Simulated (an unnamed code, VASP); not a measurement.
## Li5Be in VASP and in the unnamed code

```xyz
6
Lattice="4.8504 0.0000 0.0000 -2.4252 4.2005 0.0000 0.0000 0.0000 24.9504" Properties=species:S:1:pos:R:3 pbc="T T T"
Be    0.0000    1.4002   10.0124
Li    0.0000    4.2005   11.0939
Li    2.4252    2.8004   11.9499
Li    0.0000    1.4002   13.0005
Li    0.0000    4.2005   13.8565
Li    2.4252    2.8004   14.9380
```

Alike in both runs: task single point; functional PBEsol; k mesh 8 × 8 × 1; occupations fermi-dirac, width 0.08 eV; no spin polarisation.

```csv
,VASP,unnamed code
version,VASP 6.6.1,unnamed code
potentials or method,"VASP PAW PBE potentials, release 64 (Be, Li_sv)","PAW with the unnamed code's default frozen-core files, scalar-relativistic"
plane-wave cutoff (eV),520,420
valence electrons in the cell,17,17
```

|  | VASP | unnamed code | unnamed code less VASP |
| --- | --- | --- | --- |
| rms of the force components (eV/Å) | 0.264 | 0.264 | -0.0004 |

VASP's potentials were made for PBE, not for PBEsol. Atom by atom the forces differ by 0.001 eV/Å (rms over components). With one functional, cell and mesh, what is left measures potentials, basis and numerics.

Noted on VASP's run: the cutoff is under 1.25 times that of the potentials, so the pressure is a little rough.

Run times:

|  | VASP | unnamed code |
| --- | --- | --- |
| wall time | not given | 8.1 s |
| run on | 1 core | 2 threads |
| processor | Intel Xeon 8259CL | Arm Neoverse N1 |
| launch command | `mpirun -np 1 vasp_std > vasp.out` | `dft run input.yaml --threads 2 --pin off --max-ram 4096MiB --backend cpu --events-out ev --progress --plain --runs-dir out` |

Each time is that of a single run on a host shared with other jobs, which can slow it. A run may also have computed things that aren't shown. The unnamed code was a development build.
